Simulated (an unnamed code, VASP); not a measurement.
**TaSi6: VASP beside the unnamed code**

```
Ta Si
1.0
     0.00000    3.84939    3.84939
     3.84939    0.00000    3.84939
     3.84939    3.84939    0.00000
Ta Si
1 6
Direct
  0.50000 0.50000 0.50000
  0.16165 0.83835 0.83835
  0.83835 0.16165 0.16165
  0.83835 0.16165 0.83835
  0.16165 0.83835 0.16165
  0.83835 0.83835 0.16165
  0.16165 0.16165 0.83835
```

Alike in both runs: task relaxation of cell and atoms; functional PBE; k mesh 4 × 4 × 4; occupations gaussian, width 0.1 eV; no spin polarisation.

```csv
,VASP,unnamed code
version,VASP 6.6.1,unnamed code
potentials or method,"VASP PAW PBE potentials, release 64 (Ta_pv, Si), cutoff 600 eV","scalar-relativistic, plane waves, PAW"
valence electrons in the cell,35,37
```

```csv
,VASP,unnamed code,unnamed code less VASP
"gap on the k mesh at the Fermi level, each at its own relaxed structure (eV)",none,none,-
relaxed volume (Å³/atom),22.22,22.15,-0.068
relaxed cell length with the largest relative difference (Å),6.037,6.030,-0.0061
```

A gap of «none» marks a metal or a gap that the smearing closes. VASP's potentials hold 35 valence electrons a cell and the unnamed code's 37, so a difference there can come from the potentials and not from the codes.

Neither program's run includes spin-orbit coupling. Noted on VASP's run: the volume moved by over 15 %.

How long it took:

- unnamed code: 13 s of wall time on 1 thread of an Arm Neoverse V2, started by `dft run input.yaml --threads 1 --pin off --max-ram 2048MiB --backend cpu --events-out ev --progress --plain --runs-dir out`.

Each run was timed once on a shared host, so it is rough. The unnamed code's time covers its whole relaxation, of 7 steps. The unnamed code was a development build. These times show the scale of the cost.
